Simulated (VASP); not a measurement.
**KCl: single point with PBE**

Crystal: KCl.

```
CELL_PARAMETERS angstrom
0.05559 3.50728 3.50728
3.50728 0.05559 3.50728
3.56287 3.56287 0.00000
ATOMIC_POSITIONS crystal
K 0.00357 0.00357 0.99643
Cl 0.24643 0.24643 0.25357
```

This cell differs from its parent crystal: shear xy strain +3.2%.

```json
{"Program": "VASP 6.6.1", "Task": "single point", "Functional": "PBE", "Potentials or basis": "VASP PAW PBE potentials, release 64 (K_sv, Cl)", "Cutoff": "500 eV", "k mesh": "6 × 6 × 6", "Occupations": "fermi-dirac, width 0.02 eV", "Spin": "no spin polarisation"}
```

```json
{
 "Pressure": "0.3 GPa",
 "Band gap on the k mesh": "4.75 eV (least direct gap 4.79 eV)"
}
```

Forces in eV/Å, atoms in the order of the input:
```
K    0.000  0.000  0.002
Cl   0.000  0.000 -0.002
```

Stress tensor (GPa, compression positive):
```
 0.28 -0.09  0.00
-0.09  0.28  0.00
 0.00  0.00  0.27
```

Levels at points of the mesh, in eV from the valence-band top:
```csv
k point,band 6,band 7,band 8,band 9,band 10,band 11
"(0.00, 0.00, 0.00)",-0.08,-0.06,-0.04,4.75,9.34,9.35
"(0.50, 0.00, 0.00)",-0.35,-0.05,-0.04,7.29,7.41,8.80
"(0.50, 0.50, 0.00)",-0.43,-0.04,0.00,6.66,7.67,9.84
"(0.00, 0.00, 0.50)",-0.37,-0.03,-0.01,7.22,7.37,8.83
"(0.50, 0.00, 0.50)",-0.43,-0.02,-0.02,6.66,7.67,9.84
```

Wall time 57 s on 1 thread of AMD EPYC 7R13 Processor (Zen 3) (shared host), peak memory 0.2 GiB.

Caveat: the cell differs from its parent crystal (shear xy strain +3.2%); the structure was generated, so it needn't be the stable form of KCl. A k mesh can miss the band edges.
